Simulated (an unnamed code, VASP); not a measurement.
**Bi: VASP beside the unnamed code**

File INCAR:

```
PREC = Accurate
ENCUT = 520
EDIFF = 1E-6
ISMEAR = -1
SIGMA = 0.1
LREAL = False
LASPH = True
NELM = 100
ALGO = Normal
ISIF = 2
LWAVE = False
LCHARG = False
NBANDS = 14
```

Contents of KPOINTS:

```
regular mesh
0
Gamma
  11 11 11
```

POSCAR

```
Bi
1.0
    3.3186026071      0.0000000000      0.0000000000
    0.0000000000      3.3186026071      0.0000000000
    0.0000000000      0.0000000000      3.3186026071
Bi
1
Direct
    0.0000000000      0.0000000000      0.0000000000
```

Input for the unnamed code:

```yaml
crystal:
  lattice:
    - [3.3186026071, 0.0, 0.0]
    - [0.0, 3.3186026071, 0.0]
    - [0.0, 0.0, 3.3186026071]
  atoms:
    - { symbol: Bi, position: [0.0, 0.0, 0.0] }
hamiltonian:
  xc: lda
  pseudopotentials:
    kind: paw
    paw:
      Bi: "pseudopotentials/Bi.paw"
basis:
  ecutwfc: 420
  fft_grid_basis: typed
kpoints:
  mp_grid: { grid: [11, 11, 11], shift: [0, 0, 0] }
magnetization:
  spin_polarized: false
scf:
  occupations: { method: fermi_dirac, width: 0.1 }
  lower_state_search: "off"
output:
  stress: true
```

Alike in both runs: task single point; functional LDA; k mesh 11 × 11 × 11; occupations fermi-dirac, width 0.1 eV; no spin polarisation.

|  | VASP | unnamed code |
| --- | --- | --- |
| version | VASP 6.6.1 | unnamed code |
| potentials or method | VASP PAW LDA potentials, release 64 (Bi_d), cutoff 520 eV | plane waves (420 eV) with PAW, scalar-relativistic |
| valence electrons in the cell | 15 | 15 |

```tsv
	VASP	unnamed code	unnamed code less VASP
pressure (GPa)	-4.7	-4.8	-0.07
```

LDA's correlation is that of Perdew and Zunger in VASP and of Perdew and Wang (1992) in the unnamed code.

Spin-orbit coupling is off throughout.
